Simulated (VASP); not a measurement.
Ni:

```
CELL_PARAMETERS angstrom
0.00000 1.76194 1.76194
1.76194 0.00000 1.76194
1.76194 1.76194 0.00000
ATOMIC_POSITIONS crystal
Ni 0.00000 0.00000 0.00000
```

```yaml
Program: VASP 6.6.1
Task: relaxation of cell and atoms
Functional: LDA
Potentials_or_basis: VASP PAW LDA potentials, release 64 (Ni)
Cutoff: 600 eV
k_mesh: 15 × 15 × 15
Occupations: fermi-dirac, width 0.1 eV
Spin: no spin polarisation
```

At the start: pressure -18.3 GPa; volume 10.94 Å³/atom.

Q: Where does the relaxation end?

A: Over 4 steps the energy falls by 58.5 meV/atom and the volume is 10.00 Å³/atom (-8.6 %); space group Fm-3m (No. 225, to 0.05 Å).

The path:
```csv
step,energy change (eV),largest force (eV/Å),pressure (GPa),volume (Å³)
1,0.0000,0.0000,-18.27,10.94
2,0.0226,0.0000,31.04,9.08
3,-0.0585,0.0000,-0.46,10.02
4,-0.0585,0.0000,0.01,10.00
```

Final structure:
```
Ni
1.0
     0.00000    1.71001    1.71001
     1.71001    0.00000    1.71001
     1.71001    1.71001    0.00000
Ni
1
Direct
  0.00000 0.00000 0.00000
```

Caveat: the run has no spin polarisation.

Timing: the LDA cell relaxation behind this needed 21 s (wall time) on one MPI rank of Intel Xeon Platinum 8375C (Ice Lake). Launch command: `mpirun -np 1 vasp_std > vasp.out`. The host was shared with other jobs.
